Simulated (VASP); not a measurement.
Wanted: the native input for a VASP 6.6.1 run.

```yaml
Task: single point
Functional: PBE
Potentials_or_basis: VASP PAW PBE potentials, release 64 (Cs_sv, Re)
Cutoff: 600 eV
k_mesh: 4 × 4 × 4
Occupations: gaussian, width 0.1 eV
Spin: collinear spin
Starting_moments: "[0.0, 1.0] μB"
Dipole_correction: no
Further_INCAR_settings: ALGO = Normal; EDIFF = 1e-06; NBANDS = 19
```

The structure of CsRe lies in POSCAR:

```
CsRe
1.0
    0.0000000000      4.4676533100      4.4676533100
    4.4676533100      0.0000000000      4.4676533100
    4.4676533100      4.4676533100      0.0000000000
Cs Re
1 1
Direct
    0.7500000000      0.7500000000      0.7500000000
    0.0000000000      0.0000000000      0.0000000000
```

These files were run (other wordings do the same):

INCAR

```
SYSTEM = CsRe
PREC = Accurate
ENCUT = 600
EDIFF = 1E-6
ISMEAR = 0
SIGMA = 0.1
LREAL = .FALSE.
LASPH = .TRUE.
NELM = 200
ALGO = Normal
ISIF = 2
LWAVE = .FALSE.
LCHARG = .FALSE.
ISPIN = 2
MAGMOM = 0 1
LORBIT = 11
LMAXMIX = 4
GGA = PE
NBANDS = 19
GGA_COMPAT = .FALSE.
```

KPOINTS

```
Automatic mesh
0
G
  4 4 4
  0 0 0
```

Potentials or basis: VASP PAW PBE potentials, release 64 (Cs_sv, Re).

Launch:

```bash
$ cat potpaw_PBE.64/Cs_sv/POTCAR potpaw_PBE.64/Re/POTCAR > POTCAR
$ mpirun -np 1 vasp_std > vasp.out
```

It gave:

- Pressure: -0.5 GPa
- Band gap on the k mesh: zero (filled and empty bands overlap)
- Net moment: 4.02 μB per cell
- Site moments: Cs +0.01; Re +3.52 μB
- Valence electrons inside the program's atomic spheres: Cs 6.55; Re 5.36

Caveat: spin-orbit coupling is left out, which moves the levels of the heavy elements.

Wall time 2.1 min on 1 thread of Intel Xeon 8481C, on a shared host, peak memory 0.46 GiB.
